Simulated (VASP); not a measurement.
**Al2GaN3: single point with PBE**

Crystal: Al2GaN3.

```
Al Ga N
1.0
     3.14781    0.00000    0.00000
    -1.57391    2.72609    0.00000
     0.00000    0.00000    7.70960
Al Ga N
2 1 3
Direct
  0.00000 0.00000 0.99758
  0.33333 0.66667 0.66959
  0.66667 0.33333 0.33292
  0.66667 0.33333 0.07642
  0.33333 0.66667 0.42353
  0.00000 0.00000 0.74996
```

```
Program                : VASP 6.6.1
Task                   : single point
Functional             : PBE
Potentials or basis    : VASP PAW PBE potentials, release 64 (Al, Ga_d, N)
Cutoff                 : 520 eV
k mesh                 : 6 × 6 × 2
Occupations            : gaussian, width 0.1 eV
Spin                   : no spin polarisation
Dipole correction      : no
Further INCAR settings : ALGO = Normal; EDIFF = 1e-06; NBANDS = 26
```

```
Pressure               : -0.2 GPa
Largest force          : 0.017 eV/Å
Band gap on the k mesh : 2.82 eV, direct
```

Forces on the atoms (eV/Å):
```
Al   0.000  0.000 -0.005
Al   0.000  0.000 -0.003
Ga   0.000  0.000  0.012
N    0.000  0.000 -0.017
N    0.000  0.000  0.014
N    0.000  0.000 -0.001
```

Stress tensor (GPa, compression positive):
```
-0.19  0.00  0.00
 0.00 -0.19  0.00
 0.00  0.00 -0.11
```

Levels at points of the mesh, in eV from the valence-band top:
```csv
k point,band 14,band 15,band 16,band 17,band 18,band 19,band 20,band 21
"(0.00, 0.00, 0.00)",-0.75,-0.24,0.00,0.00,2.82,5.48,6.07,9.02
"(0.50, 0.00, 0.00)",-2.11,-1.91,-1.36,-1.18,3.09,6.25,6.58,7.00
"(0.00, 0.00, 0.50)",-0.68,-0.68,-0.03,-0.03,4.03,4.63,6.15,8.92
"(0.50, 0.00, 0.50)",-2.04,-1.92,-0.89,-0.85,4.19,4.59,5.73,8.14
```

Run time: 37 s on 1 thread of AMD EPYC 7R13, on a shared host, peak memory 0.15 GiB.

A k mesh can miss the band edges. Expect the measured gap to be larger: semilocal functionals such as PBE lack the derivative discontinuity.
